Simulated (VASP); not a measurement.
# GaN (Cm) in VASP: further runs, part 2 of 2

VASP 6.6.1. The steps go on from the part before.

## Step 3: Single point, PBE (atom 2 (N) moved by (-0.225, +0.450) A along [1 1 0] and z)

Input file INCAR:

```
PREC = Accurate ; ENCUT = 520
EDIFF = 1E-7 ; ISMEAR = 0
SIGMA = 0.05 ; LREAL = F
LASPH = T ; NELM = 100
ALGO = Normal ; ISIF = 2
LWAVE = F ; LCHARG = F
GGA = PE ; NBANDS = 16
```

Input file KPOINTS:

```
Automatic mesh
0
Gamma
  10 10 10
```

Input file POSCAR:

```
GaN
1.0
    0.0000000000      2.2742384928      2.2742384928
    2.2742384928      0.0000000000      2.2742384928
    2.2742384928      2.2742384928      0.0000000000
Ga N
1 1
Direct
    0.0000000000      0.0000000000      0.0000000000
    0.8489342150      0.8489342150      0.5811087307
```

Potentials or basis: VASP PAW PBE potentials, release 64 (Ga_d, N).

Command:

```sh
$ cat potpaw_PBE.64/Ga_d/POTCAR potpaw_PBE.64/N/POTCAR > POTCAR
$ mpirun -np 1 vasp_std > vasp.out
```

OUTCAR:

```text
PREC = Accurate
   ENCUT = 520
   EDIFF = 1E-7
   ISMEAR = 0
   LREAL = F
   LASPH = T
   NELM = 100
   ISIF = 2
   GGA = PE

 ion  position               nearest neighbor table
   1  0.000  0.000  0.000-   2 1.54   2 1.96   2 2.27   2 2.27
   2  0.849  0.849  0.581-   1 1.54   1 1.96   1 2.27   1 2.27

  LATTYP: Found a face centered cubic cell.
 ALAT       =     4.5484769856

  Lattice vectors:

 A1 = (   0.0000000000,   2.2742384928,   2.2742384928)
 A2 = (   2.2742384928,   0.0000000000,   2.2742384928)
 A3 = (   2.2742384928,   2.2742384928,   0.0000000000)

Analysis of symmetry for initial positions (statically):
=====================================================================
 Subroutine PRICEL returns:
 Original cell was already a primitive cell.

 Routine SETGRP: Setting up the symmetry group for a
 face centered cubic supercell.

 Subroutine GETGRP returns: Found  2 space group operations
 (whereof  2 operations were pure point group operations)
 out of a pool of 48 trial point group operations.

The static configuration has the point symmetry C_1h.

Analysis of symmetry for dynamics (positions and initial velocities):
=====================================================================
 Subroutine PRICEL returns:
 Original cell was already a primitive cell.

 Routine SETGRP: Setting up the symmetry group for a
 face centered cubic supercell.

 Subroutine GETGRP returns: Found  2 space group operations
 (whereof  2 operations were pure point group operations)
 out of a pool of 48 trial point group operations.

The dynamic configuration has the point symmetry C_1h.

 Subroutine INISYM returns: Found  2 space group operations
 (whereof  2 operations are pure point group operations),
 and found     1 'primitive' translations

----------------------------------------------------------------------------------------

                                     Primitive cell

  volume of cell :      23.5255

  direct lattice vectors                    reciprocal lattice vectors
     0.000000000  2.274238493  2.274238493    -0.219853811  0.219853811  0.219853811
     2.274238493  0.000000000  2.274238493     0.219853811 -0.219853811  0.219853811
     2.274238493  2.274238493  0.000000000     0.219853811  0.219853811 -0.219853811

  length of vectors
     3.216258921  3.216258921  3.216258921     0.380797971  0.380797971  0.380797971

  position of ions in fractional coordinates (direct lattice)
     0.000000000  0.000000000  0.000000000
     0.848934215  0.848934215  0.581108731

  ion indices of the primitive-cell ions
   primitive index   ion index
                 1           1
                 2           2

----------------------------------------------------------------------------------------

 KPOINTS: Automatic mesh

Automatic generation of k-mesh.
 Grid dimensions read from file:
 generate k-points for:   10   10   10

 Generating k-lattice:

  Cartesian coordinates                     Fractional coordinates (reciprocal lattice)
    -0.021985381  0.021985381  0.021985381     0.100000000  0.000000000  0.000000000
     0.021985381 -0.021985381  0.021985381     0.000000000  0.100000000  0.000000000
     0.021985381  0.021985381 -0.021985381     0.000000000  0.000000000  0.100000000

  Length of vectors
     0.038079797  0.038079797  0.038079797

  Shift w.r.t. Gamma in fractional coordinates (k-lattice)
     0.000000000  0.000000000  0.000000000

 Subroutine IBZKPT returns following result:
 ===========================================

 Found    282 irreducible k-points:

 Following reciprocal coordinates:
            Coordinates               Weight
  0.000000  0.000000  0.000000      1.000000
  0.100000  0.000000  0.000000      4.000000
  0.000000  0.000000  0.100000      2.000000
  0.100000  0.100000  0.100000      2.000000
  0.200000  0.000000  0.000000      4.000000
  0.000000  0.000000  0.200000      2.000000
[... 16 lines left out ...]
  0.200000  0.100000  0.200000      4.000000
  0.100000 -0.100000 -0.100000      4.000000
 [... further k-points ...]
   k-points           NKPTS =    282   k-points in BZ     NKDIM =    282   number of bands    NBANDS=     16
   number of dos      NEDOS =    301   number of ions     NIONS =      2
   total plane-waves  NPLWV =  13824
   dimension x,y,z NGX =    24 NGY =   24 NGZ =   24
   dimension x,y,z NGXF=    48 NGYF=   48 NGZF=   48
   ions per type =               1   1
   NGX,Y,Z   is equivalent  to a cutoff of  12.41, 12.41, 12.41 a.u.
   NGXF,Y,Z  is equivalent  to a cutoff of  24.81, 24.81, 24.81 a.u.
 SYSTEM =  unknown system
   PREC   = accura    normal or accurate (medium, high low for compatibility)
   ISTART =      0    job   : 0-new  1-cont  2-samecut
   ICHARG =      2    charge: 1-file 2-atom 10-const
   ISPIN  =      1    spin polarized calculation?
   LNONCOLLINEAR =      F non collinear calculations
   LSORBIT =      F    spin-orbit coupling
   LASPH  =      T    aspherical Exc in radial PAW
   ENCUT  =  520.0 eV  38.22 Ry    6.18 a.u.   5.98  5.98  5.98*2*pi/ulx,y,z
   NELM   =    100;   NELMIN=  2; NELMDL= -5     # of ELM steps
   EDIFF  = 0.1E-06   stopping-criterion for ELM
   LREAL  =      F    real-space projection
   EDIFFG = 0.1E-05   stopping-criterion for IOM
   NSW    =      0    number of steps for IOM
   IBRION =     -1    ionic relax: 0-MD 1-quasi-New 2-CG
   NFREE  =      0    steps in history (QN), initial steepest desc. (CG)
   ISIF   =      2    stress and relaxation
   ISYM   =      2    0-nonsym 1-usesym 2-fastsym
   POTIM  = 0.5000    time-step for ionic-motion
   TEBEG  =    0.0;   TEEND  =   0.0 temperature during run
   PSTRESS=    0.0 pullay stress
   NELECT =      18.0000    total number of electrons
   NUPDOWN=      -1.0000    fix difference up-down
   EMIN   =  10.00;   EMAX   =-10.00  energy-range for DOS
   EFERMI =   0.00;   METHOD = LEGACY
   ISMEAR =     0;   SIGMA  =   0.05  broadening in eV -4-tet -1-fermi 0-gaus
   EFERMI_NEDOS =   21; number of points for ismear=-14 and -15
   IALGO  =     38    algorithm
   IMIX   =      4    mixing-type and parameters
     AMIX     =   0.40;   BMIX     =  1.00
     AMIX_MAG =   1.60;   BMIX_MAG =  1.00
  volume/ion in A,a.u.               =      11.76        79.38
  Fermi-wavevector in a.u.,A,eV,Ry     =   1.497337  2.829557 30.504523  2.242019
  Thomas-Fermi vector in A             =   2.609238
   LORBIT       =      0    0 simple, 1 ext, 2 COOP (PROOUT), +10 PAW based schemes
   GGA     = PE    functional components
   LHFCALC =     F    Hartree Fock is set to
   AEXX    =    0.0000 exact exchange contribution
   IVDW    =     0    specifies the selected vdW correction
   LEPSILON=     F    determine dielectric tensor
   LRPA    =     F    only Hartree local field effects (RPA)
 non-spin polarized calculation
 Gauss-broadening in eV      SIGMA  =   0.05
  energy-cutoff  :      520.00
  volume of cell :       23.53
 maximum number of plane-waves:       644
   NGX = 11   NGY = 11   NGZ = 11

 number of electron      17.9999987 magnetization

 Free energy of the ion-electron system (eV)
  ---------------------------------------------------
  ext. energy  EPLUGINS =         0.00000000
  ---------------------------------------------------
  free energy    TOTEN  =        -9.92964889 eV

  energy without entropy =       -9.92964889  energy(sigma->0) =       -9.92964889

 E-fermi :   5.5596     XC(G=0): -11.4961

 val. band max:        5.3368340063   @ k =   0.0000   0.0000   0.0000
 cond. band min:       6.6127795227   @ k =   0.0000   0.0000   0.0000
 fundamental gap:      1.2759455164
 Fermi energy:         5.5596266434

 k-point     1 :       0.0000    0.0000    0.0000
  band No.  band energies     occupation
      1     -11.9058      2.00000
      2      -8.9632      2.00000
      3      -8.8302      2.00000
      4      -8.6650      2.00000
      5      -8.6264      2.00000
      6      -8.3564      2.00000
[... 8 lines left out ...]
     15      22.1809      0.00000
     16      23.6416      0.00000
[... 419 lines left out ...]
 k-point    24 :       0.1000   -0.1000   -0.1000
  band No.  band energies     occupation
      1     -11.6615      2.00000
      2      -8.9464      2.00000
      3      -8.8212      2.00000
      4      -8.6671      2.00000
      5      -8.6376      2.00000
      6      -8.0488      2.00000
[... 8 lines left out ...]
     15      22.5768      0.00000
     16      23.9070      0.00000

 [... further k-points ...]

------------------------ aborting loop because EDIFF is reached ----------------------------------------

  FORCE on cell =-STRESS in cart. coord.  units (eV):
  Direction    XX          YY          ZZ          XY          YZ          ZX
  --------------------------------------------------------------------------------------
  -------------------------------------------------------------------------------------
  Total        6.3417350      6.3417350      2.2896116      6.5100208     -4.7652792     -4.7652788
  in kB      431.8974695    431.8974695    155.9316903    443.3584049   -324.5345389   -324.5345060
  external PRESSURE =     339.9088764 kB  Pullay stress =       0.0000000 kB

 VOLUME and BASIS-vectors are now :
 -----------------------------------------------------------------------------
  energy-cutoff  :      520.00
  volume of cell :       23.53
      direct lattice vectors                 reciprocal lattice vectors
     0.000000000  2.274238493  2.274238493    -0.219853811  0.219853811  0.219853811
     2.274238493  0.000000000  2.274238493     0.219853811 -0.219853811  0.219853811
     2.274238493  2.274238493  0.000000000     0.219853811  0.219853811 -0.219853811

 POSITION                                       TOTAL-FORCE (eV/Angst)
 -----------------------------------------------------------------------------------
      0.00000      0.00000      0.00000        -8.155677     -8.155677      6.723055
      3.25226      3.25226      3.86136         8.155677      8.155677     -6.723055
 -----------------------------------------------------------------------------------
    total drift:                                0.000254      0.000254     -0.000250

  FREE ENERGIE OF THE ION-ELECTRON SYSTEM (eV)
  ---------------------------------------------------
  free  energy   TOTEN  =        -9.9296488942 eV

  energy  without entropy=       -9.9296488942  energy(sigma->0) =       -9.92964889
```

OSZICAR:

```text
N       E                     dE             d eps       ncg     rms          rms(c)
DAV:   1     0.854610855634E+02    0.85461E+02   -0.94303E+03 10088   0.202E+03
DAV:   2    -0.645919209581E+01   -0.91920E+02   -0.85116E+02 10272   0.334E+02
DAV:   3    -0.125808137800E+02   -0.61216E+01   -0.60975E+01 10560   0.731E+01
DAV:   4    -0.126531336880E+02   -0.72320E-01   -0.72312E-01 11272   0.850E+00
DAV:   5    -0.126541475547E+02   -0.10139E-02   -0.10139E-02 10992   0.894E-01    0.906E+00
DAV:   6    -0.994432235493E+01    0.27098E+01   -0.69288E+00 13736   0.533E+01    0.304E+00
DAV:   7    -0.995074792650E+01   -0.64256E-02   -0.49731E-01  9416   0.769E+00    0.201E+00
DAV:   8    -0.993318699130E+01    0.17561E-01   -0.75080E-02 10928   0.357E+00    0.682E-01
DAV:   9    -0.992937711742E+01    0.38099E-02   -0.15957E-02 13512   0.257E+00    0.209E-01
DAV:  10    -0.992966835678E+01   -0.29124E-03   -0.14776E-03 10048   0.416E-01    0.671E-02
DAV:  11    -0.992964685682E+01    0.21500E-04   -0.11588E-04 12544   0.160E-01    0.160E-02
DAV:  12    -0.992964885582E+01   -0.19990E-05   -0.14288E-05 10768   0.512E-02    0.218E-03
DAV:  13    -0.992964891562E+01   -0.59800E-07   -0.11052E-06 11720   0.196E-02    0.211E-03
DAV:  14    -0.992964889416E+01    0.21464E-07   -0.17803E-07  9360   0.758E-03
   1 F= -.99296489E+01 E0= -.99296489E+01  d E =-.672424E-13
```

stdout:

```text
POSCAR found type information on POSCAR GaN
 POSCAR found :  2 types and       2 ions
 scaLAPACK will be used
 LDA part: xc-table for (Slater+PW92), standard interpolation
 POSCAR, INCAR and KPOINTS ok, starting setup
 FFT: planning ... GRIDC
 FFT: planning ... GRID_SOFT
 FFT: planning ... GRID
 WAVECAR not read
 entering main loop
```

Wall time 82 s (1 thread of Intel Xeon 8259CL, shared host); peak memory 0.22 GiB.

Results:

```
Free energy            : -9.9296 eV
Pressure               : 34.0 GPa
Largest force          : 13.350 eV/Å
Band gap on the k mesh : 1.28 eV
```

Forces in eV/Å, atoms in the order of the input:
```
Ga  -8.156 -8.156  6.723
N    8.156  8.156 -6.723
```

Stress tensor (GPa, compression positive):
```
 43.19  44.34 -32.45
 44.34  43.19 -32.45
-32.45 -32.45  15.59
```

Levels at points of the mesh, in eV from the valence-band top:
```csv
k point,band 6,band 7,band 8,band 9,band 10,band 11,band 12,band 13
"(0.00, 0.00, 0.00)",-13.69,-1.76,-0.12,0.00,1.28,9.61,10.12,11.91
"(0.50, 0.00, 0.00)",-12.06,-6.47,-2.39,-0.35,3.57,7.57,8.41,11.89
"(0.00, 0.00, 0.50)",-12.29,-8.22,-1.74,-0.87,4.81,8.01,9.40,11.94
"(0.50, 0.50, 0.50)",-12.36,-7.38,-1.71,-0.26,3.66,7.91,7.98,12.60
"(0.50, 0.50, 0.00)",-11.50,-6.03,-3.42,-2.62,2.52,6.36,10.46,12.47
"(0.00, 0.50, 0.50)",-12.01,-6.61,-2.72,-2.22,2.32,5.43,10.47,13.31
```

Caveat: the cell differs from its parent crystal (atom 2 (N) moved by (-0.225, +0.450) A along [1 1 0] and z); the cell stands under pressure; forces of over 1 eV/Å act on the atoms, so gaps and moduli don't describe the material at rest.
